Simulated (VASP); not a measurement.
Input of a VASP 6.6.1 run:

Contents of INCAR:

```
SYSTEM = LaC
ALGO = Normal ; EDIFF = 1E-6
ENCUT = 520 ; GGA = RP
ISIF = 2 ; ISMEAR = 0
LASPH = .True. ; LCHARG = .True.
LDAU = .True. ; LDAUJ = 0 0
LDAUL = 3 -1 ; LDAUPRINT = 1
LDAUTYPE = 2 ; LDAUU = 3 0
LELF = .True. ; LMAXMIX = 6
LREAL = .False. ; LVHAR = .True.
LWAVE = .False. ; NBANDS = 14
NELM = 150 ; PREC = Accurate
SIGMA = 0.05
```

The input KPOINTS:

```
k-points
0
Gamma
  12 12 12
  0 0 0
```

Contents of POSCAR:

```
LaC
1.0
    3.2809728104      0.0000000000      0.0000000000
    0.0000000000      3.2809728104      0.0000000000
    0.0000000000      0.0000000000      3.2809728104
La C
1 1
Direct
    0.0000000000      0.0000000000      0.0000000000
    0.5000000000      0.5000000000      0.5000000000
```

Potentials or basis: VASP PAW PBE potentials, release 64 (La, C).

Command:

```console
$ cat potpaw_PBE.64/La/POTCAR potpaw_PBE.64/C/POTCAR > POTCAR
$ mpirun -np 1 vasp_std > vasp.out
```

What does it give for the band gap on the k mesh?

Zero (an odd number of electrons rules out a gap without spin polarisation).

Predict the pressure.

4.8 GPa.

Eigenvalues of the final occupation matrices:
| site | spin | trace | eigenvalues |
| --- | --- | --- | --- |
| site 1 f | 1 | 0.08 | 0.01 0.01 0.01 0.01 0.01 0.01 0.02 |
| site 1 f | 2 | 0.08 | 0.01 0.01 0.01 0.01 0.01 0.01 0.02 |

Caveat: the cell stands under pressure; the PAW data sets were made with another functional, which shifts forces and pressure a little; spin-orbit coupling is left out, which moves the levels of the heavy elements; an odd number of electrons without spin polarisation forces a metal; a magnetic or distorted state may lie lower; U without spin polarisation on a metal has little footing; the U is typed as a test and isn't derived for this compound.

Cost: the RPBE+U single point behind this (2 atoms in its input) took 26 s of wall time on one MPI rank of Intel Xeon 8481C. The host was shared with other jobs, which can slow a run.
